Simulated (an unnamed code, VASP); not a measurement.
## Al in VASP and in the unnamed code

File INCAR:

```
SYSTEM = Al
  PREC = Accurate
  ENCUT = 600
  EDIFF = 1E-6
  ISMEAR = 0
  SIGMA = 0.1
  LREAL = .False.
  LASPH = .True.
  NELM = 100
  ALGO = Fast
  ISIF = 3
  LWAVE = .False.
  LCHARG = .False.
  GGA = PS
  IBRION = 2
  NSW = 90
  EDIFFG = -0.04
```

KPOINTS

```
regular mesh
0
Gamma
  6 6 4
  0 0 0
```

File POSCAR:

```
Al
1.0
    3.7157348468      0.0000000000      0.0000000000
   -1.8578674235      3.2179207711      0.0000000000
    0.0000000000      0.0000000000      4.2156255675
Al
3
Direct
    0.2254000000      0.0000000000      0.3333333333
    0.0000000000      0.2254000000      0.6666666667
    0.7746000000      0.7746000000      0.0000000000
```

Input for the unnamed code:

```yaml
crystal:
  lattice:
    - [3.7157348468, 0.0, 0.0]
    - [-1.8578674235, 3.2179207711, 0.0]
    - [0.0, 0.0, 4.2156255675]
  atoms:
    - { symbol: Al, position: [0.2254, 0.0, 0.3333333333] }
    - { symbol: Al, position: [0.0, 0.2254, 0.6666666667] }
    - { symbol: Al, position: [0.7746, 0.7746, 0.0] }
basis:
  ecutwfc: 420
kpoints:
  mp_grid: { grid: [6, 6, 4] }
hamiltonian:
  xc: pbesol
scf:
  occupations: { method: gaussian, width: 0.1 }
  lower_state_search: "off"
output:
  forces: true
  stress: true
  eigenvalues: true
relax:
  adjacent_minimum: "off"
  f_tol: 0.04
  max_steps: 70
  cell: { stress_tol: 0.4 }
```

Alike in both runs: task relaxation of cell and atoms; functional PBEsol; k mesh 6 × 6 × 4; occupations gaussian, width 0.1 eV; no spin polarisation.

```csv
,VASP,unnamed code
version,VASP 6.6.1,unnamed code
potentials or method,"VASP PAW PBE potentials, release 64 (Al), cutoff 600 eV","scalar-relativistic, plane waves, PAW"
valence electrons in the cell,9,9
```

|  | VASP | unnamed code | unnamed code less VASP |
| --- | --- | --- | --- |
| gap on the k mesh at the Fermi level, each at its own relaxed structure (eV) | none | none | - |
| relaxed volume (Å³/atom) | 19.70 | 17.23 | -2.473 |
| relaxed length of the cell vector where the two differ most in proportion (Å) | 4.554 | 3.171 | -1.3828 |

VASP's potentials were made for PBE, not for PBEsol. A gap of «none» marks a metal or a gap that the smearing closes. One of these differences is far larger than is usual between the two programs; its cause wasn't traced.

The k mesh is coarse, so the values compare programs but aren't converged. Noted on VASP's run: the volume moved by over 15 %.
